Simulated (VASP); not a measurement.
Write the native input for VASP 6.6.1 that does the following.

* Task: relaxation of cell and atoms
* Functional: LDA
* Potentials or basis: VASP PAW LDA potentials, release 64 (Ta_sv_GW)
* Cutoff: 500 eV
* k mesh: 6 × 6 × 4
* Occupations: gaussian, width 0.1 eV
* Spin: no spin polarisation
* Dipole correction: no
* Further INCAR settings: ALGO = Normal; EDIFF = 1e-07; IBRION = 2; EDIFFG = -0.05; NSW = 100; ISIF = 3

The structure of Ta lies in POSCAR:

```
Ta
1.0
    2.9003720726      0.0000000000      0.0000000000
   -1.4501860363      2.5117958953      0.0000000000
    0.0000000000      0.0000000000      5.1662740000
Ta
2
Direct
    0.6666666700      0.3333333300      0.7500000000
    0.3333333300      0.6666666700      0.2500000000
```

This isn't the form of Ta at room conditions, which is bcc.

These files were run (other wordings do the same):

INCAR

```
ALGO     = Normal         # electronic algorithm
EDIFF    = 1E-7           # SCF threshold, eV
EDIFFG   = -0.05          # ionic threshold
ENCUT    = 500            # plane-wave cutoff, eV
GGA_COMPAT= False        
IBRION   = 2              # ionic algorithm
ISIF     = 3              # what is computed and relaxed
ISMEAR   = 0              # smearing method
LASPH    = True           # aspherical terms in the spheres
LCHARG   = False          # write CHGCAR
LREAL    = False          # projectors in reciprocal space
LWAVE    = False          # write WAVECAR
NELM     = 120            # most SCF steps
NELMIN   = 4            
NSW      = 100            # ionic steps
PREC     = Accurate       # precision mode
SIGMA    = 0.1            # smearing width, eV
```

KPOINTS

```
k-points
0
Gamma
  6 6 4
```

Potentials or basis: VASP PAW LDA potentials, release 64 (Ta_sv_GW).

Run with:

```console
$ cat potpaw_LDA.64/Ta_sv_GW/POTCAR > POTCAR
$ mpirun -np 1 vasp_std > vasp.out
```

It gave:

```yaml
Relaxed_volume: 17.51 Å³/atom
Relaxed_cell: a = 2.818 Å, b = 2.818 Å, c = 5.091 Å, α = 90.00°, β = 90.00°, γ = 120.00°
Space_group_after_relaxing_to_0.1_Å: P6_3/mmc (No. 194)
Energy_gained_by_relaxing: 56.9 meV/atom
Ionic_steps: 7
Pressure_after_relaxing: 0.2 GPa
Band_gap_on_the_k_mesh: zero (bands 13 and 14 overlap by 2.74 eV)
```

Caveat: the k points lie up to 0.43 Å⁻¹ apart in the final cell, too coarse for converged energies and pressures of a metal; spin-orbit coupling is left out, which moves the levels of the heavy elements.

Wall time 69 s on 1 thread of AMD EPYC 7R13 Processor (Zen 3) (shared host), peak memory 0.13 GiB.
